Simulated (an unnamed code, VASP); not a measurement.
CdPtC2N2 in VASP and in the unnamed code

```
Cd Pt C N
1.0
     5.63451   -2.24169   -0.01242
     5.63451    2.24169   -0.01242
    -1.75606    0.00000    4.24751
Cd Pt C N
1 1 2 2
Cartesian
  0.0000 0.0000 0.0000
  4.7565 0.0000 2.1113
  1.9353 0.0000 0.8524
  7.5776 0.0000 3.3703
  2.9965 0.0000 1.3340
  6.5165 0.0000 2.8886
```

Alike in both runs: functional PBE; k mesh 4 × 4 × 4; occupations gaussian, width 0.1 eV; no spin polarisation.

The unnamed code relaxed the structure, and its values are those at the end. VASP's run is a single point on that final structure, the one shown.

```csv
,VASP,unnamed code
version,VASP 6.6.1,unnamed code
potentials or method,"VASP PAW PBE potentials, release 64 (Cd, Pt, C, N)","scalar-relativistic, plane waves, PAW"
plane-wave cutoff (eV),520,420
valence electrons in the cell,40,56
```

|  | VASP | unnamed code | unnamed code less VASP |
| --- | --- | --- | --- |
| gap on the k mesh at the Fermi level (eV) | 0.81 | 0.80 | -0.009 |
| least direct gap on the mesh (eV) | 0.84 | 0.83 | -0.010 |
| pressure (GPa) | 0.5 | 0.0 | -0.57 |
| rms of the force components (eV/Å) | 0.157 | 0.009 | -0.1484 |

One of these differences is far larger than is usual between the two programs; its cause wasn't traced. With one functional, cell and mesh, what is left measures potentials, basis and numerics. VASP's potentials hold 40 valence electrons a cell and the unnamed code's 56, so a difference there can come from the potentials and not from the codes.

Neither program's run includes spin-orbit coupling. Noted on VASP's run: the standard files for N, O and F lose accuracy on very short bonds.

Run times:

|  | VASP | unnamed code |
| --- | --- | --- |
| wall time | not given | 11 s |
| run on | 1 core | 1 thread |
| processor | AMD EPYC 7R13 (Zen 3) | Intel Xeon Platinum 8488C (Sapphire Rapids) |
| launch command | `mpirun -np 1 vasp_std > vasp.out` | `dft run input.yaml --threads 1 --pin off --max-ram 2560MiB --backend cpu --events-out ev --progress --plain --runs-dir out` |

Each time is that of a single run on a shared host, so it is rough. The unnamed code's time covers its whole relaxation, of 3 steps. The unnamed code was a development build. These times show the scale of the cost.
